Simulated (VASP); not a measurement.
# HgSe (F-43m) in VASP: single point with HSE06

Aim: the single point of HgSe with HSE06.

All numbers are computed with VASP 6.6.1; they aren't measurements. Logs are shortened: lines on timing, memory, paths and dates and some standing lists are left out, and cuts for length are marked.

### 1 The cell of the first run

Symmetry: F-43m, No. 216, cubic system. Conventional cell: a = 5.938 Å, b = 5.938 Å, c = 5.938 Å, α = 90.00°, β = 90.00°, γ = 90.00°. Within 3.4 Å of Hg (site symmetry -43m) lie 4 Se at 2.57 Å. Within 3.4 Å of Se (site symmetry -43m) lie 4 Hg at 2.57 Å.

### 2 Single point, HSE06 (strain -4.0%)

POSCAR

```
HgSe
1.0
    0.0000000000      2.9689584933      2.9689584933
    2.9689584933      0.0000000000      2.9689584933
    2.9689584933      2.9689584933      0.0000000000
Hg Se
1 1
Direct
    0.0000000000      0.0000000000      0.0000000000
    0.2500000000      0.2500000000      0.2500000000
```

INCAR.step1

```
SYSTEM = HgSe
PREC = Accurate
ENCUT = 400
EDIFF = 1E-5
ISMEAR = -1
SIGMA = 0.02
LREAL = .FALSE.
LASPH = .TRUE.
NELM = 120
ALGO = Normal
ISIF = 2
LWAVE = .TRUE.
LCHARG = .FALSE.
GGA = PE
NBANDS = 16
GGA_COMPAT = .FALSE.
```

INCAR.step2

```
SYSTEM = HgSe
PREC = Accurate
ENCUT = 400
EDIFF = 1E-6
ISMEAR = -1
SIGMA = 0.02
LREAL = .FALSE.
LASPH = .TRUE.
NELM = 120
ALGO = Normal
ISIF = 2
LWAVE = .FALSE.
LCHARG = .FALSE.
GGA = PE
LHFCALC = .TRUE.
HFSCREEN = 0.2079
PRECFOCK = Normal
ISTART = 1
NBANDS = 16
GGA_COMPAT = .FALSE.
```

KPOINTS

```
regular mesh
0
G
  6 6 6
  0 0 0
```

Potentials or basis: VASP PAW PBE potentials, release 64 (Hg, Se).

Launch:

```bash
$ cat potpaw_PBE.64/Hg/POTCAR potpaw_PBE.64/Se/POTCAR > POTCAR
$ cp INCAR.step1 INCAR
$ mpirun -np 1 vasp_std > vasp.out
$ cp INCAR.step2 INCAR
$ mpirun -np 1 vasp_std > vasp.out
```

OUTCAR:

```text
SYSTEM = HgSe
   PREC = Accurate
   ENCUT = 400
   EDIFF = 1E-6
   ISMEAR = -1
   LREAL = .FALSE.
   LASPH = .TRUE.
   NELM = 120
   ISIF = 2
   GGA = PE
   LHFCALC = .TRUE.
   HFSCREEN = 0.2079
   PRECFOCK = Normal
   ISTART = 1

 ion  position               nearest neighbor table
   1  0.000  0.000  0.000-   2 2.57   2 2.57   2 2.57   2 2.57
   2  0.250  0.250  0.250-   1 2.57   1 2.57   1 2.57   1 2.57

  LATTYP: Found a face centered cubic cell.
 ALAT       =     5.9379169866

  Lattice vectors:

 A1 = (   0.0000000000,   2.9689584933,   2.9689584933)
 A2 = (   2.9689584933,   0.0000000000,   2.9689584933)
 A3 = (   2.9689584933,   2.9689584933,   0.0000000000)

Analysis of symmetry for initial positions (statically):
=====================================================================
 Subroutine PRICEL returns:
 Original cell was already a primitive cell.

 Routine SETGRP: Setting up the symmetry group for a
 face centered cubic supercell.

 Subroutine GETGRP returns: Found 24 space group operations
 (whereof 24 operations were pure point group operations)
 out of a pool of 48 trial point group operations.

The static configuration has the point symmetry T_d .

Analysis of symmetry for dynamics (positions and initial velocities):
=====================================================================
 Subroutine PRICEL returns:
 Original cell was already a primitive cell.

 Routine SETGRP: Setting up the symmetry group for a
 face centered cubic supercell.

 Subroutine GETGRP returns: Found 24 space group operations
 (whereof 24 operations were pure point group operations)
 out of a pool of 48 trial point group operations.

The dynamic configuration has the point symmetry T_d .

 Subroutine INISYM returns: Found 24 space group operations
 (whereof 24 operations are pure point group operations),
 and found     1 'primitive' translations

----------------------------------------------------------------------------------------

                                     Primitive cell

  volume of cell :      52.3410

  direct lattice vectors                    reciprocal lattice vectors
     0.000000000  2.968958493  2.968958493    -0.168409225  0.168409225  0.168409225
     2.968958493  0.000000000  2.968958493     0.168409225 -0.168409225  0.168409225
     2.968958493  2.968958493  0.000000000     0.168409225  0.168409225 -0.168409225

  length of vectors
     4.198741367  4.198741367  4.198741367     0.291693335  0.291693335  0.291693335

  position of ions in fractional coordinates (direct lattice)
     0.000000000  0.000000000  0.000000000
     0.250000000  0.250000000  0.250000000

  ion indices of the primitive-cell ions
   primitive index   ion index
                 1           1
                 2           2

----------------------------------------------------------------------------------------

 KPOINTS: regular mesh

Automatic generation of k-mesh.
 Grid dimensions read from file:
 generate k-points for:    6    6    6

 Generating k-lattice:

  Cartesian coordinates                     Fractional coordinates (reciprocal lattice)
    -0.028068204  0.028068204  0.028068204     0.166666667  0.000000000  0.000000000
     0.028068204 -0.028068204  0.028068204     0.000000000  0.166666667  0.000000000
     0.028068204  0.028068204 -0.028068204     0.000000000  0.000000000  0.166666667

  Length of vectors
     0.048615556  0.048615556  0.048615556

  Shift w.r.t. Gamma in fractional coordinates (k-lattice)
     0.000000000  0.000000000  0.000000000

 Subroutine IBZKPT returns following result:
 ===========================================

 Found     16 irreducible k-points:

 Following reciprocal coordinates:
            Coordinates               Weight
  0.000000  0.000000  0.000000      1.000000
  0.166667  0.000000  0.000000      8.000000
  0.333333  0.000000  0.000000      8.000000
  0.500000  0.000000  0.000000      4.000000
  0.166667  0.166667  0.000000      6.000000
  0.333333  0.166667  0.000000     24.000000
[... 8 lines left out ...]
 -0.333333  0.333333  0.166667     24.000000
 -0.333333  0.500000  0.166667     12.000000
   k-points           NKPTS =     16   k-points in BZ     NKDIM =    216   number of bands    NBANDS=     16
   number of dos      NEDOS =    301   number of ions     NIONS =      2
   total plane-waves  NPLWV =  21952
   dimension x,y,z NGX =    28 NGY =   28 NGZ =   28
   dimension x,y,z NGXF=    56 NGYF=   56 NGZF=   56
   ions per type =               1   1
   NGX,Y,Z   is equivalent  to a cutoff of  11.09, 11.09, 11.09 a.u.
   NGXF,Y,Z  is equivalent  to a cutoff of  22.17, 22.17, 22.17 a.u.
 SYSTEM =  HgSe
   PREC   = accura    normal or accurate (medium, high low for compatibility)
   ISTART =      1    job   : 0-new  1-cont  2-samecut
   ICHARG =      0    charge: 1-file 2-atom 10-const
   ISPIN  =      1    spin polarized calculation?
   LNONCOLLINEAR =      F non collinear calculations
   LSORBIT =      F    spin-orbit coupling
   LASPH  =      T    aspherical Exc in radial PAW
   ENCUT  =  400.0 eV  29.40 Ry    5.42 a.u.   6.85  6.85  6.85*2*pi/ulx,y,z
   NELM   =    120;   NELMIN=  2; NELMDL=  0     # of ELM steps
   EDIFF  = 0.1E-05   stopping-criterion for ELM
   LREAL  =      F    real-space projection
   EDIFFG = 0.1E-04   stopping-criterion for IOM
   NSW    =      0    number of steps for IOM
   IBRION =     -1    ionic relax: 0-MD 1-quasi-New 2-CG
   NFREE  =      0    steps in history (QN), initial steepest desc. (CG)
   ISIF   =      2    stress and relaxation
   ISYM   =      3    0-nonsym 1-usesym 2-fastsym
   POTIM  = 0.5000    time-step for ionic-motion
   TEBEG  =    0.0;   TEEND  =   0.0 temperature during run
   PSTRESS=    0.0 pullay stress
   NELECT =      18.0000    total number of electrons
   NUPDOWN=      -1.0000    fix difference up-down
   EMIN   =  10.00;   EMAX   =-10.00  energy-range for DOS
   EFERMI =   0.00;   METHOD = LEGACY
   ISMEAR =    -1;   SIGMA  =   0.02  broadening in eV -4-tet -1-fermi 0-gaus
   EFERMI_NEDOS =   21; number of points for ismear=-14 and -15
   IALGO  =     38    algorithm
   IMIX   =      1    mixing-type and parameters
     AMIX     =   0.40;   BMIX     =  1.00
     AMIX_MAG =   1.60;   BMIX_MAG =  1.00
  volume/ion in A,a.u.               =      26.17       176.61
  Fermi-wavevector in a.u.,A,eV,Ry     =   1.146969  2.167456 17.898968  1.315537
  Thomas-Fermi vector in A             =   2.283651
   LORBIT       =      0    0 simple, 1 ext, 2 COOP (PROOUT), +10 PAW based schemes
   GGA     = PE    functional components
   LHFCALC =     T    Hartree Fock is set to
   PRECFOCK=normal    Normal, Fast or Accurate (Low or Medium for compatibility)
   ENCUT4O =  -1.0   cutoff for four orbital integrals eV
   NKREDX  =     1    reduce k-point grid by
   NKREDY  =     1    reduce k-point grid by
   NKREDZ  =     1    reduce k-point grid by
   AEXX    =    0.2500 exact exchange contribution
   HFSCREEN=    0.2079 screening length (either q_TF or 0.3 A-1)
   HFSCREENC=   0.2079 screening length for correlation (either q_TF or 0.3 A-1)
   ENCUTFOCK=  -1.0 apply spherical cutoff to Coloumb kernel
   IVDW    =     0    specifies the selected vdW correction
   LEPSILON=     F    determine dielectric tensor
   LRPA    =     F    only Hartree local field effects (RPA)
 non-spin polarized calculation
  energy-cutoff  :      400.00
  volume of cell :       52.34
 maximum number of plane-waves:       960
  NGX = 24; NGY = 24; NGZ = 24

 number of electron      17.9999998 magnetization

 Free energy of the ion-electron system (eV)
  ---------------------------------------------------
  ext. energy  EPLUGINS =         0.00000000
  ---------------------------------------------------
  free energy    TOTEN  =        -5.11937088 eV

  energy without entropy =       -5.11898714  energy(sigma->0) =       -5.11917901

 E-fermi :   1.9541     XC(G=0):  -7.7932

 val. band max:        1.9387439255   @ k =   0.0000   0.0000   0.0000
 cond. band min:       3.5415091354   @ k =   0.1667   0.0000   0.0000
 fundamental gap:      1.6027652099
 Fermi energy:         1.9541353402

 k-point     1 :       0.0000    0.0000    0.0000
  band No.  band energies     occupation
      1     -13.3086      2.00000
      2      -6.7077      2.00000
      3      -6.7077      2.00000
      4      -6.7077      2.00000
      5      -5.8202      2.00000
      6      -5.8202      2.00000
[... 8 lines left out ...]
     15      14.5085      0.00000
     16      14.5085      0.00000

 k-point     2 :       0.1667    0.0000    0.0000
  band No.  band energies     occupation
      1     -13.1597      2.00000
      2      -6.6459      2.00000
      3      -6.6459      2.00000
      4      -6.6295      2.00000
      5      -5.8238      2.00000
      6      -5.8238      2.00000
[... 8 lines left out ...]
     15      13.2586      0.00000
     16      13.2586      0.00000

 k-point     3 :       0.3333    0.0000    0.0000
  band No.  band energies     occupation
      1     -12.8477      2.00000
      2      -6.5407      2.00000
      3      -6.5406      2.00000
      4      -6.2054      2.00000
      5      -5.7988      2.00000
      6      -5.7988      2.00000
[... 8 lines left out ...]
     15      13.6356      0.00000
     16      13.6356      0.00000

 k-point     4 :       0.5000    0.0000    0.0000
  band No.  band energies     occupation
      1     -12.6848      2.00000
      2      -6.5017      2.00000
      3      -6.5017      2.00000
      4      -5.7644      2.00000
      5      -5.7644      2.00000
      6      -5.3902      2.00000
[... 8 lines left out ...]
     15      15.1045      0.00000
     16      15.1045      0.00000
[... 172 lines left out ...]
 k-point    14 :       0.5000    0.3333    0.1667
  band No.  band energies     occupation
      1     -12.6377      2.00000
      2      -6.4369      2.00000
      3      -6.3748      2.00000
      4      -6.1108      2.00000
      5      -5.7708      2.00000
      6      -5.6361      2.00000
[... 8 lines left out ...]
     15      15.4062      0.00000
     16      16.0163      0.00000

 k-point    15 :      -0.3333    0.3333    0.1667
  band No.  band energies     occupation
      1     -12.5295      2.00000
      2      -6.3943      2.00000
      3      -6.3123      2.00000
      4      -5.9018      2.00000
      5      -5.8326      2.00000
      6      -5.1949      2.00000
[... 8 lines left out ...]
     15      14.9365      0.00000
     16      16.1588      0.00000

 k-point    16 :      -0.3333    0.5000    0.1667
  band No.  band energies     occupation
      1     -12.4760      2.00000
      2      -6.3865      2.00000
      3      -6.2076      2.00000
      4      -6.0151      2.00000
      5      -5.7774      2.00000
      6      -5.0868      2.00000
[... 8 lines left out ...]
     15      15.8385      0.00000
     16      15.9326      0.00000

------------------------ aborting loop because EDIFF is reached ----------------------------------------

  FORCE on cell =-STRESS in cart. coord.  units (eV):
  Direction    XX          YY          ZZ          XY          YZ          ZX
  --------------------------------------------------------------------------------------
  -------------------------------------------------------------------------------------
  Total        2.7322616      2.7322616      2.7322616      0.0000000      0.0000000      0.0000000
  in kB       83.6354684     83.6354684     83.6354684      0.0000000      0.0000000      0.0000000
  external PRESSURE =      83.6354684 kB  Pullay stress =       0.0000000 kB

 VOLUME and BASIS-vectors are now :
 -----------------------------------------------------------------------------
  energy-cutoff  :      400.00
  volume of cell :       52.34
      direct lattice vectors                 reciprocal lattice vectors
     0.000000000  2.968958493  2.968958493    -0.168409225  0.168409225  0.168409225
     2.968958493  0.000000000  2.968958493     0.168409225 -0.168409225  0.168409225
     2.968958493  2.968958493  0.000000000     0.168409225  0.168409225 -0.168409225

 POSITION                                       TOTAL-FORCE (eV/Angst)
 -----------------------------------------------------------------------------------
      0.00000      0.00000      0.00000        -0.000000      0.000000     -0.000000
      1.48448      1.48448      1.48448         0.000000     -0.000000      0.000000
 -----------------------------------------------------------------------------------
    total drift:                                0.000005      0.000010      0.000005

  FREE ENERGIE OF THE ION-ELECTRON SYSTEM (eV)
  ---------------------------------------------------
  free  energy   TOTEN  =        -5.1193708844 eV

  energy  without entropy=       -5.1189871443  energy(sigma->0) =       -5.11917901
```

It took 28 min on 1 thread of Intel Xeon Platinum 8488C (Sapphire Rapids), shared host; peak memory 0.28 GiB.

Results:

- Free energy: -5.1194 eV
- Pressure: 8.4 GPa
- Band gap on the k mesh: zero (filled and empty bands touch)

Levels at points of the mesh, in eV from the Fermi level:
| k point | band 5 | band 6 | band 7 | band 8 | band 9 | band 10 | band 11 | band 12 | band 13 | band 14 |
| --- | --- | --- | --- | --- | --- | --- | --- | --- | --- | --- |
| (0.00, 0.00, 0.00) | -7.77 | -7.77 | -0.06 | -0.02 | -0.02 | -0.02 | 6.30 | 6.30 | 6.30 | 9.77 |
| (0.50, 0.00, 0.00) | -7.72 | -7.34 | -6.49 | -1.24 | -1.24 | 1.96 | 7.15 | 7.15 | 8.19 | 10.39 |
| (0.50, 0.50, 0.00) | -7.64 | -7.28 | -5.92 | -2.86 | -2.86 | 3.55 | 3.69 | 9.82 | 11.51 | 11.51 |

Caveat: the cell differs from its parent crystal (strain -4.0%); the cell stands under pressure; the PAW data sets were made with another functional, which shifts forces and pressure a little; spin-orbit coupling is left out, which moves the levels of the heavy elements.

The gap in the log of VASP goes by the Fermi energy; the results here count the filled bands.